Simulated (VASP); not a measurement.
A run of VASP 6.6.1:

The input INCAR:

```
SYSTEM = LaNbO
PREC     = Accurate       ! precision mode
ENCUT    = 520            ! plane-wave cutoff, eV
EDIFF    = 1E-6           ! SCF threshold, eV
ISMEAR   = 0              ! smearing method
SIGMA    = 0.1            ! smearing width, eV
LREAL    = .False.        ! projectors in reciprocal space
LASPH    = .True.         ! aspherical terms in the spheres
NELM     = 80             ! most SCF steps
ALGO     = Normal         ! electronic algorithm
ISIF     = 2              ! what is computed and relaxed
LWAVE    = .False.        ! write WAVECAR
LCHARG   = .False.        ! write CHGCAR
GGA      = PE             ! functional
NBANDS   = 39             ! bands
```

Contents of KPOINTS:

```
Automatic mesh
0
Gamma
  6 6 4
  0 0 0
```

File POSCAR:

```
LaNbO
1.0
    4.3097599000      0.0000000000      0.0000000000
   -2.1548799500      3.7323615500      0.0000000000
    0.0000000000      0.0000000000      6.9225539600
La Nb O
2 2 2
Direct
    0.0000000000      0.0000000000      0.7621793200
    0.0000000000      0.0000000000      0.2621793200
    0.6666666700      0.3333333300      0.9564505800
    0.3333333300      0.6666666700      0.4564505800
    0.3333333300      0.6666666700      0.0413700900
    0.6666666700      0.3333333300      0.5413700900
```

Potentials or basis: VASP PAW PBE potentials, release 64 (La, Nb_sv, O).

Command:

```console
$ cat potpaw_PBE.64/La/POTCAR potpaw_PBE.64/Nb_sv/POTCAR potpaw_PBE.64/O/POTCAR > POTCAR
$ mpirun -np 1 vasp_std > vasp.out
```

Hardware: 1 thread of Intel(R) Xeon(R) Platinum 8259CL CPU @ 2.50GHz (Skylake/Cascade Lake), with other jobs on the host.

Q: Estimate the wall time of this run.

A: Wall time 2.2 min on 1 thread of Intel(R) Xeon(R) Platinum 8259CL CPU @ 2.50GHz (Skylake/Cascade Lake), with other jobs on the host, peak memory 0.28 GiB. Counts: scf iterations 16, k points 21.
